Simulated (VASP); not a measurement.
# Al2Cu (Imm2) in VASP: single point with PBEsol

Aim: the single point of Al2Cu with PBEsol.

Everything below comes from runs of VASP 6.6.1. Logs are shortened: lines on timing, memory, paths and dates and some standing lists are left out, and cuts for length are marked.

## 1. The cell of the first run

The structure is orthorhombic, space group Imm2 (No. 44). Conventional cell: a = 4.049 Å, b = 5.726 Å, c = 4.049 Å, α = 90.00°, β = 90.00°, γ = 90.00°. Within 3.1 Å of Al (site symmetry m) lie 4 Cu at 2.31 to 2.66 Å and 6 Al at 2.86 Å. Cu (site symmetry mm2) has 8 Al at 2.31 to 2.66 Å within 3.1 Å.

## 2. Single point, PBEsol (atoms displaced along several vibrational modes)

Contents of INCAR:

```
  ALGO = Fast
  EDIFF = 1E-7
  ENCUT = 520
  GGA = PS
  ISIF = 2
  ISMEAR = 0
  LASPH = T
  LCHARG = F
  LREAL = F
  LWAVE = F
  NBANDS = 16
  NELM = 80
  PREC = Accurate
  SIGMA = 0.15
```

Contents of KPOINTS:

```
k-points
0
Gamma
  14 14 14
```

Contents of POSCAR:

```
Al2Cu
1.0
   -2.0246107077      2.0246107077      2.8631594530
    2.0246107077     -2.0246107077      2.8631594530
    2.0246107077      2.0246107077     -2.8631594530
Al Cu
2 1
Direct
    0.7500000000      0.2217102903      0.4717102903
    0.2500000000      0.7217102903      0.4717102903
    0.5000000000      0.5240235386      0.0240235386
```

Potentials or basis: VASP PAW PBE potentials, release 64 (Al, Cu).

Command:

```
> cat potpaw_PBE.64/Al/POTCAR potpaw_PBE.64/Cu/POTCAR > POTCAR
> mpirun -np 1 vasp_std > vasp.out
```

OUTCAR:

```text
EDIFF = 1E-7
   ENCUT = 520
   GGA = PS
   ISIF = 2
   ISMEAR = 0
   LASPH = T
   LREAL = F
   NELM = 80
   PREC = Accurate

 ion  position               nearest neighbor table
   1  0.750  0.222  0.472-   3 2.31   3 2.49   3 2.49   3 2.66   2 2.86   2 2.86   2 2.86   2 2.86
                             2 2.86   2 2.86
   2  0.250  0.722  0.472-   3 2.31   3 2.49   3 2.49   3 2.66   1 2.86   1 2.86   1 2.86   1 2.86
                             1 2.86   1 2.86
   3  0.500  0.524  0.024-   1 2.31   2 2.31   1 2.49   2 2.49   2 2.49   1 2.49   2 2.66   1 2.66

  LATTYP: Found a body centered tetragonal cell.
 ALAT       =     4.0492214154
 C/A-ratio  =     1.4141777686

  Lattice vectors:

 A1 = (  -2.0246107077,   2.0246107077,   2.8631594530)
 A2 = (   2.0246107077,  -2.0246107077,   2.8631594530)
 A3 = (   2.0246107077,   2.0246107077,  -2.8631594530)

Analysis of symmetry for initial positions (statically):
=====================================================================
 Subroutine PRICEL returns:
 Original cell was already a primitive cell.

 Routine SETGRP: Setting up the symmetry group for a
 body centered tetragonal supercell.

 Subroutine GETGRP returns: Found  4 space group operations
 (whereof  4 operations were pure point group operations)
 out of a pool of 16 trial point group operations.

The static configuration has the point symmetry C_2v.

Analysis of symmetry for dynamics (positions and initial velocities):
=====================================================================
 Subroutine PRICEL returns:
 Original cell was already a primitive cell.

 Routine SETGRP: Setting up the symmetry group for a
 body centered tetragonal supercell.

 Subroutine GETGRP returns: Found  4 space group operations
 (whereof  4 operations were pure point group operations)
 out of a pool of 16 trial point group operations.

The dynamic configuration has the point symmetry C_2v.

 Subroutine INISYM returns: Found  4 space group operations
 (whereof  4 operations are pure point group operations),
 and found     1 'primitive' translations

----------------------------------------------------------------------------------------

                                     Primitive cell

  volume of cell :      46.9449

  direct lattice vectors                    reciprocal lattice vectors
    -2.024610708  2.024610708  2.863159453     0.000000000  0.246961057  0.174632258
     2.024610708 -2.024610708  2.863159453     0.246961057  0.000000000  0.174632258
     2.024610708  2.024610708 -2.863159453     0.246961057  0.246961057  0.000000000

  length of vectors
     4.049170173  4.049170173  4.049170173     0.302466840  0.302466840  0.349255676

  position of ions in fractional coordinates (direct lattice)
     0.750000000  0.221710290  0.471710290
     0.250000000  0.721710290  0.471710290
     0.500000000  0.524023539  0.024023539

  ion indices of the primitive-cell ions
   primitive index   ion index
                 1           1
                 2           2
                 3           3

----------------------------------------------------------------------------------------

 KPOINTS: k-points

Automatic generation of k-mesh.
 Grid dimensions read from file:
 generate k-points for:   14   14   14

 Generating k-lattice:

  Cartesian coordinates                     Fractional coordinates (reciprocal lattice)
     0.000000000  0.017640075  0.012473733     0.071428571  0.000000000 -0.000000000
     0.017640075  0.000000000  0.012473733     0.000000000  0.071428571 -0.000000000
     0.017640075  0.017640075  0.000000000     0.000000000  0.000000000  0.071428571

  Length of vectors
     0.021604774  0.021604774  0.024946834

  Shift w.r.t. Gamma in fractional coordinates (k-lattice)
     0.000000000  0.000000000  0.000000000

 Subroutine IBZKPT returns following result:
 ===========================================

 Found    428 irreducible k-points:

 Following reciprocal coordinates:
            Coordinates               Weight
  0.000000  0.000000  0.000000      1.000000
  0.071429  0.000000  0.000000      4.000000
  0.000000  0.071429  0.000000      4.000000
  0.142857  0.000000 -0.000000      4.000000
  0.000000  0.142857 -0.000000      4.000000
  0.214286 -0.000000  0.000000      4.000000
[... 16 lines left out ...]
  0.357143  0.071429  0.000000      8.000000
 -0.000000  0.428571 -0.071429      8.000000
 [... further k-points ...]
   k-points           NKPTS =    428   k-points in BZ     NKDIM =    428   number of bands    NBANDS=     16
   number of dos      NEDOS =    301   number of ions     NIONS =      3
   total plane-waves  NPLWV =  27000
   dimension x,y,z NGX =    30 NGY =   30 NGZ =   30
   dimension x,y,z NGXF=    60 NGYF=   60 NGZF=   60
   ions per type =               2   1
   NGX,Y,Z   is equivalent  to a cutoff of  12.32, 12.32, 12.32 a.u.
   NGXF,Y,Z  is equivalent  to a cutoff of  24.63, 24.63, 24.63 a.u.
 SYSTEM =  unknown system
   PREC   = accura    normal or accurate (medium, high low for compatibility)
   ISTART =      0    job   : 0-new  1-cont  2-samecut
   ICHARG =      2    charge: 1-file 2-atom 10-const
   ISPIN  =      1    spin polarized calculation?
   LNONCOLLINEAR =      F non collinear calculations
   LSORBIT =      F    spin-orbit coupling
   LASPH  =      T    aspherical Exc in radial PAW
   ENCUT  =  520.0 eV  38.22 Ry    6.18 a.u.   7.53  7.53  7.53*2*pi/ulx,y,z
   NELM   =     80;   NELMIN=  2; NELMDL= -5     # of ELM steps
   EDIFF  = 0.1E-06   stopping-criterion for ELM
   LREAL  =      F    real-space projection
   EDIFFG = 0.1E-05   stopping-criterion for IOM
   NSW    =      0    number of steps for IOM
   IBRION =     -1    ionic relax: 0-MD 1-quasi-New 2-CG
   NFREE  =      0    steps in history (QN), initial steepest desc. (CG)
   ISIF   =      2    stress and relaxation
   ISYM   =      2    0-nonsym 1-usesym 2-fastsym
   POTIM  = 0.5000    time-step for ionic-motion
   TEBEG  =    0.0;   TEEND  =   0.0 temperature during run
   PSTRESS=    0.0 pullay stress
   NELECT =      17.0000    total number of electrons
   NUPDOWN=      -1.0000    fix difference up-down
   EMIN   =  10.00;   EMAX   =-10.00  energy-range for DOS
   EFERMI =   0.00;   METHOD = LEGACY
   ISMEAR =     0;   SIGMA  =   0.15  broadening in eV -4-tet -1-fermi 0-gaus
   EFERMI_NEDOS =   21; number of points for ismear=-14 and -15
   IALGO  =     68    algorithm
   IMIX   =      4    mixing-type and parameters
     AMIX     =   0.40;   BMIX     =  1.00
     AMIX_MAG =   1.60;   BMIX_MAG =  1.00
  volume/ion in A,a.u.               =      15.65       105.60
  Fermi-wavevector in a.u.,A,eV,Ry     =   1.166886  2.205094 18.525992  1.361622
  Thomas-Fermi vector in A             =   2.303393
   LORBIT       =      0    0 simple, 1 ext, 2 COOP (PROOUT), +10 PAW based schemes
   GGA     = PS    functional components
   LHFCALC =     F    Hartree Fock is set to
   AEXX    =    0.0000 exact exchange contribution
   IVDW    =     0    specifies the selected vdW correction
   LEPSILON=     F    determine dielectric tensor
   LRPA    =     F    only Hartree local field effects (RPA)
 non-spin polarized calculation
 RMM-DIIS sequential band-by-band and
 Gauss-broadening in eV      SIGMA  =   0.15
  energy-cutoff  :      520.00
  volume of cell :       46.94
 maximum number of plane-waves:      1295
   NGX = 15   NGY = 15   NGZ = 15

 number of electron      17.0000003 magnetization

 Free energy of the ion-electron system (eV)
  ---------------------------------------------------
  ext. energy  EPLUGINS =         0.00000000
  ---------------------------------------------------
  free energy    TOTEN  =       -12.84307177 eV

  energy without entropy =      -12.83276734  energy(sigma->0) =      -12.83791955

 E-fermi :   7.1086     XC(G=0): -10.6299

 val. band max:        7.1076215077   @ k =  -0.1429   0.2857  -0.3571
 cond. band min:       7.1128727689   @ k =   0.1429   0.0000  -0.0000
 fundamental gap:      0.0052512611
 Fermi energy:         7.1086246659

 k-point     1 :       0.0000    0.0000    0.0000
  band No.  band energies     occupation
      1      -3.2035      2.00000
      2       2.4005      2.00000
      3       2.4417      2.00000
      4       2.4470      2.00000
      5       2.9767      2.00000
      6       2.9955      2.00000
[... 8 lines left out ...]
     15      14.1023      0.00000
     16      14.1208      0.00000

 k-point     2 :       0.0714    0.0000    0.0000
  band No.  band energies     occupation
      1      -3.1344      2.00000
      2       2.4075      2.00000
      3       2.4246      2.00000
      4       2.4556      2.00000
      5       2.9740      2.00000
      6       2.9926      2.00000
[... 8 lines left out ...]
     15      13.3643      0.00000
     16      14.0154      0.00000

 k-point     3 :       0.0000    0.0714    0.0000
  band No.  band energies     occupation
      1      -3.1344      2.00000
      2       2.3856      2.00000
      3       2.4511      2.00000
      4       2.4524      2.00000
      5       2.9733      2.00000
      6       2.9925      2.00000
[... 8 lines left out ...]
     15      13.3491      0.00000
     16      13.9746      0.00000

 k-point     4 :       0.1429    0.0000   -0.0000
  band No.  band energies     occupation
      1      -2.9280      2.00000
      2       2.3512      2.00000
      3       2.4420      2.00000
      4       2.4828      2.00000
      5       2.9688      2.00000
      6       2.9863      2.00000
[... 8 lines left out ...]
     15      13.1989      0.00000
     16      13.6911      0.00000

 k-point     5 :       0.0000    0.1429   -0.0000
  band No.  band energies     occupation
      1      -2.9278      2.00000
      2       2.3249      2.00000
      3       2.4755      2.00000
      4       2.4815      2.00000
      5       2.9659      2.00000
      6       2.9863      2.00000
[... 8 lines left out ...]
     15      13.2017      0.00000
     16      13.6749      0.00000

 k-point     6 :       0.2143   -0.0000    0.0000
  band No.  band energies     occupation
      1      -2.5870      2.00000
      2       2.2301      2.00000
      3       2.4801      2.00000
      4       2.5176      2.00000
      5       2.9688      2.00000
      6       2.9832      2.00000
[... 8 lines left out ...]
     15      13.1635      0.00000
     16      14.4333      0.00000

 k-point     7 :      -0.0000    0.2143    0.0000
  band No.  band energies     occupation
      1      -2.5864      2.00000
      2       2.2088      2.00000
      3       2.5128      2.00000
      4       2.5193      2.00000
      5       2.9618      2.00000
      6       2.9845      2.00000
[... 8 lines left out ...]
     15      13.0914      0.00000
     16      14.4544      0.00000

 k-point     8 :       0.2857   -0.0000    0.0000
  band No.  band energies     occupation
      1      -2.1172      2.00000
      2       2.0196      2.00000
      3       2.5165      2.00000
      4       2.5471      2.00000
      5       2.9822      2.00000
      6       2.9905      2.00000
[... 8 lines left out ...]
     15      13.9053      0.00000
     16      15.4890      0.00000

 k-point     9 :      -0.0000    0.2857    0.0000
  band No.  band energies     occupation
      1      -2.1160      2.00000
      2       2.0055      2.00000
      3       2.5473      2.00000
      4       2.5527      2.00000
      5       2.9696      2.00000
      6       2.9956      2.00000
[... 8 lines left out ...]
     15      13.8895      0.00000
     16      15.4971      0.00000
[... 172 lines left out ...]
 k-point    19 :       0.2143    0.0714    0.0000
  band No.  band energies     occupation
      1      -2.3835      2.00000
      2       2.1671      2.00000
      3       2.4928      2.00000
      4       2.5428      2.00000
      5       2.9393      2.00000
      6       3.0089      2.00000
[... 8 lines left out ...]
     15      13.6481      0.00000
     16      15.4542      0.00000

 k-point    20 :      -0.0000    0.2857   -0.0714
  band No.  band energies     occupation
      1      -2.3829      2.00000
      2       2.1534      2.00000
      3       2.5159      2.00000
      4       2.5453      2.00000
      5       2.9336      2.00000
      6       3.0102      2.00000
[... 8 lines left out ...]
     15      13.6374      0.00000
     16      15.4533      0.00000

 k-point    21 :       0.2857    0.0714    0.0000
  band No.  band energies     occupation
      1      -1.8736      2.00000
      2       1.9236      2.00000
      3       2.5188      2.00000
      4       2.5713      2.00000
      5       2.9537      2.00000
      6       3.0233      2.00000
[... 8 lines left out ...]
     15      14.3498      0.00000
     16      16.5477      0.00000

 k-point    22 :       0.0000    0.3571   -0.0714
  band No.  band energies     occupation
      1      -1.8723      2.00000
      2       1.9147      2.00000
      3       2.5424      2.00000
      4       2.5786      2.00000
      5       2.9435      2.00000
      6       3.0274      2.00000
[... 8 lines left out ...]
     15      14.3329      0.00000
     16      16.5423      0.00000

 k-point    23 :       0.3571    0.0714    0.0000
  band No.  band energies     occupation
      1      -1.2559      2.00000
      2       1.4677      2.00000
      3       2.5356      2.00000
      4       2.5838      2.00000
      5       2.9871      2.00000
      6       3.0374      2.00000
[... 8 lines left out ...]
     15      15.4609      0.00000
     16      17.6191      0.00000

 k-point    24 :      -0.0000    0.4286   -0.0714
  band No.  band energies     occupation
      1      -1.2532      2.00000
      2       1.4652      2.00000
      3       2.5569      2.00000
      4       2.5949      2.00000
      5       2.9732      2.00000
      6       3.0448      2.00000
[... 8 lines left out ...]
     15      15.4385      0.00000
     16      17.6083      0.00000

 [... further k-points ...]
[... 5 lines left out ...]
  --------------------------------------------------------------------------------------
  -------------------------------------------------------------------------------------
  Total        0.9838168     -0.0414232      0.7560990      0.0000000      0.0000000      0.0000000
  in kB       33.5765609     -1.4137283     25.8048108      0.0000000      0.0000000      0.0000000
  external PRESSURE =      19.3225478 kB  Pullay stress =       0.0000000 kB

 VOLUME and BASIS-vectors are now :
 -----------------------------------------------------------------------------
  energy-cutoff  :      520.00
  volume of cell :       46.94
      direct lattice vectors                 reciprocal lattice vectors
    -2.024610708  2.024610708  2.863159453     0.000000000  0.246961057  0.174632258
     2.024610708 -2.024610708  2.863159453     0.246961057  0.000000000  0.174632258
     2.024610708  2.024610708 -2.863159453     0.246961057  0.246961057  0.000000000

 POSITION                                       TOTAL-FORCE (eV/Angst)
 -----------------------------------------------------------------------------------
     -0.11455      2.02461      1.43158         0.849519      0.000000      0.286951
      1.91006     -0.00000      1.43158         0.849519      0.000000     -0.286951
      0.09728     -0.00000      2.86316        -1.699037     -0.000000     -0.000000
 -----------------------------------------------------------------------------------
    total drift:                               -0.000206      0.000001      0.000002

  FREE ENERGIE OF THE ION-ELECTRON SYSTEM (eV)
  ---------------------------------------------------
  free  energy   TOTEN  =       -12.8430717650 eV

  energy  without entropy=      -12.8327673405  energy(sigma->0) =      -12.83791955
```

Wall time 3.5 min (1 thread of Intel Xeon 6975P-C (Granite Rapids), shared host); peak memory 0.42 GiB.

Results:

| Property | Result |
| --- | --- |
| Free energy | -12.8431 eV |
| Pressure | 1.9 GPa |
| Largest force | 1.699 eV/Å |
| Band gap on the k mesh | zero (an odd number of electrons rules out a gap without spin polarisation) |

Forces in eV/Å, atoms in the order of the input:
```
Al   0.850  0.000  0.287
Al   0.850  0.000 -0.287
Cu  -1.699  0.000  0.000
```

Stress tensor (GPa, compression positive):
```
 3.36  0.00  0.00
 0.00 -0.14  0.00
 0.00  0.00  2.58
```

Levels at points of the mesh, in eV from the Fermi level:
```
           k point  band 6  band 7  band 8  band 9  band 10  band 11  band 12  band 13
(0.00, 0.00, 0.00)   -4.11    2.43    2.49    2.90     2.96     3.31     3.40     4.49
(0.50, 0.00, 0.00)   -4.07   -4.03    0.61    0.66     2.84     2.94     3.79     4.48
(0.00, 0.50, 0.00)   -4.08   -4.05    0.61    0.63     2.90     2.95     3.85     4.43
(0.50, 0.50, 0.00)   -3.97   -3.83   -2.00   -1.96     0.36     1.46     9.08    10.57
(0.50, 0.50, 0.50)   -3.96   -3.90   -2.01   -1.94     0.36     1.47     9.08    10.64
```

Caveat: the cell differs from its parent crystal (atoms displaced along several vibrational modes); the PAW data sets were made with another functional, which shifts forces and pressure a little.
